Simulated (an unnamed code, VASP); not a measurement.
# ZrF2 in VASP and in the unnamed code

```
CELL_PARAMETERS angstrom
-2.16985 2.16985 3.20620
2.16985 -2.16985 3.20620
2.16985 2.16985 -3.20620
ATOMIC_POSITIONS crystal
Zr 0.25000 0.75000 0.50000
Zr 0.50000 0.50000 0.00000
F 0.37500 0.12500 0.25000
F 0.87500 0.12500 0.75000
F 0.87500 0.12500 0.25000
F 0.87500 0.62500 0.75000
```

Alike in both runs: task relaxation of cell and atoms; functional PBE; k mesh 6 × 6 × 6; occupations gaussian, width 0.1 eV; no spin polarisation.

```csv
,VASP,unnamed code
version,VASP 6.6.1,unnamed code
potentials or method,"VASP PAW PBE potentials, release 64 (Zr_sv, F), cutoff 600 eV","scalar-relativistic, plane waves, PAW"
valence electrons in the cell,52,52
```

```csv
,VASP,unnamed code,unnamed code less VASP
"gap on the k mesh at the Fermi level, each at its own relaxed structure (eV)",none,none,-
relaxed volume (Å³/atom),12.00,12.96,+0.959
relaxed cell length with the largest relative difference (Å),5.293,5.609,+0.3157
```

A gap of «none» marks a metal or a gap that the smearing closes. One of these differences is far larger than is usual between the two programs; its cause wasn't traced.

Noted on VASP's run: the volume moved by over 15 %.

Run times:

|  | VASP | unnamed code |
| --- | --- | --- |
| wall time | not given | 30 s |
| run on | 1 core | 1 thread |
| processor | Intel Xeon 6975P-C (Granite Rapids) | AMD EPYC 9R45 (Zen 5) |
| launch command | `mpirun -np 1 vasp_std > vasp.out` | `dft run input.yaml --threads 1 --pin off --max-ram 2560MiB --backend cpu --events-out ev --progress --plain --runs-dir out` |

Each time is that of a single run on a shared host, so it is rough. The unnamed code's time covers its whole relaxation, of 26 steps. The unnamed code was a development build.
